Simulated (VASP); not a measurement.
Write the native input for VASP 6.6.1 that does the following.

```
Task                   : single point
Functional             : r2SCAN
Potentials or basis    : VASP PAW PBE potentials, release 64 (N, Al, As)
Cutoff                 : 660 eV
k mesh                 : 4 × 4 × 4
Occupations            : fermi-dirac, width 0.02 eV
Spin                   : no spin polarisation
Dipole correction      : no
Further INCAR settings : ALGO = Normal; EDIFF = 1e-06; NBANDS = 26
```

Al4AsN3:

```
N Al As
1.0
     4.65506    0.00000    0.00000
     0.00000    4.65506    0.00000
     0.00000    0.00000    4.65506
N Al As
3 4 1
Direct
  0.50000 0.00000 0.00000
  0.00000 0.50000 0.00000
  0.00000 0.00000 0.50000
  0.22451 0.77549 0.77549
  0.77549 0.22451 0.77549
  0.77549 0.77549 0.22451
  0.22451 0.22451 0.22451
  0.50000 0.50000 0.50000
```

One way to write it, as run:

POSCAR

```
Al4AsN3
1.0
    4.6550610165      0.0000000000      0.0000000000
    0.0000000000      4.6550610165      0.0000000000
    0.0000000000      0.0000000000      4.6550610165
N Al As
3 4 1
Direct
    0.5000000000      0.0000000000      0.0000000000
    0.0000000000      0.5000000000      0.0000000000
    0.0000000000      0.0000000000      0.5000000000
    0.2245143291      0.7754856709      0.7754856709
    0.7754856709      0.2245143291      0.7754856709
    0.7754856709      0.7754856709      0.2245143291
    0.2245143291      0.2245143291      0.2245143291
    0.5000000000      0.5000000000      0.5000000000
```

INCAR.step1

```
  PREC = Accurate
  ENCUT = 660
  ISMEAR = -1
  SIGMA = 0.02
  LREAL = False
  LASPH = True
  NELM = 120
  NBANDS = 26
  GGA = PE
  ALGO = Normal
  EDIFF = 1E-5
  LWAVE = True
  LCHARG = False
  GGA_COMPAT = False
```

INCAR.step2

```
  PREC = Accurate
  ENCUT = 660
  EDIFF = 1E-6
  ISMEAR = -1
  SIGMA = 0.02
  LREAL = False
  LASPH = True
  NELM = 120
  ALGO = Normal
  ISIF = 2
  LWAVE = False
  LCHARG = False
  METAGGA = R2SCAN
  LMIXTAU = True
  NBANDS = 26
  ISTART = 1
  GGA_COMPAT = False
```

KPOINTS

```
Automatic mesh
0
Gamma
  4 4 4
```

Potentials or basis: VASP PAW PBE potentials, release 64 (N, Al, As).

Command:

```sh
$ cat potpaw_PBE.64/N/POTCAR potpaw_PBE.64/Al/POTCAR potpaw_PBE.64/As/POTCAR > POTCAR
$ cp INCAR.step1 INCAR
$ mpirun -np 1 vasp_std > vasp.out
$ cp INCAR.step2 INCAR
$ mpirun -np 1 vasp_std > vasp.out
```

It gave:

| Item | Value |
| --- | --- |
| Pressure | 4.9 GPa |
| Largest force | 0.257 eV/Å |
| Band gap on the k mesh | zero (bands 16 and 17 overlap by 0.15 eV) |

Caveat: the cell stands under pressure; semilocal functionals underestimate gaps, and a narrow one can read as zero; the PAW data sets were made with another functional, which shifts forces and pressure a little.

It took 3.2 min on 1 thread of Intel Xeon 8481C, on a shared host, peak memory 0.27 GiB.
